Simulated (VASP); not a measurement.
Wanted: the native input for a VASP 6.6.1 run.

```
Task                   : single point
Functional             : PBE
Dispersion             : D3(BJ)
Potentials or basis    : VASP PAW PBE potentials, release 64 (W_sv, S)
Cutoff                 : 400 eV
k mesh                 : 9 × 9 × 1
Occupations            : gaussian, width 0.05 eV
Spin                   : collinear spin
Starting moments       : [0.0, 0.0, 0.0, 2.0] μB
Dipole correction      : yes
Further INCAR settings : ALGO = Normal; EDIFF = 1e-06; NBANDS = 28; NELMDL = -8
```

The structure of WS3 lies in POSCAR:

```
WS3
1.0
    3.1595943651      0.0000000000      0.0000000000
   -1.5797971825      2.7362889858      0.0000000000
    0.0000000000      0.0000000000     18.6518813475
W S
1 3
Direct
    0.0000000000      0.0000000000      0.2989478954
    0.3333333333      0.6666666667      0.3834402125
    0.3333333333      0.6666666667      0.2144555783
    1.0000000000      1.0000000000      0.5499070818
```

The input as run:

INCAR

```
SYSTEM = WS3
PREC = Accurate ; ENCUT = 400
EDIFF = 1E-6 ; ISMEAR = 0
SIGMA = 0.05 ; LREAL = .FALSE.
LASPH = .TRUE. ; NELM = 200
ALGO = Normal ; ISIF = 2
LWAVE = .FALSE. ; LCHARG = .FALSE.
ISPIN = 2 ; MAGMOM = 0 0 0 2
LORBIT = 11 ; LMAXMIX = 4
LDIPOL = .TRUE. ; IDIPOL = 3
DIPOL = 0.5 0.5 0.362 ; GGA = PE
IVDW = 12 ; NBANDS = 28
GGA_COMPAT = .FALSE. ; NELMDL = -8
```

KPOINTS

```
Automatic mesh
0
G
  9 9 1
  0 0 0
```

Potentials or basis: VASP PAW PBE potentials, release 64 (W_sv, S).

The run is started by

```sh
$ cat potpaw_PBE.64/W_sv/POTCAR potpaw_PBE.64/S/POTCAR > POTCAR
$ mpirun -np 1 vasp_std > vasp.out
```

It gave:

The largest force is 0.075 eV/Å, the net moment is 0.68 μB per cell and the site moments are W +0.02; S +0.01, -0.00, +0.40 μB. The valence electrons inside the program's atomic spheres are W 12.03; S 3.71, 3.72, 3.43 and the dispersion energy per atom is -0.307 eV.

Caveat: a moment this small can come from the mesh or the smearing.

Wall time 2.2 min on 1 thread of Intel(R) Xeon(R) Platinum 8488C (Sapphire Rapids), with other jobs on the host, peak memory 0.34 GiB.
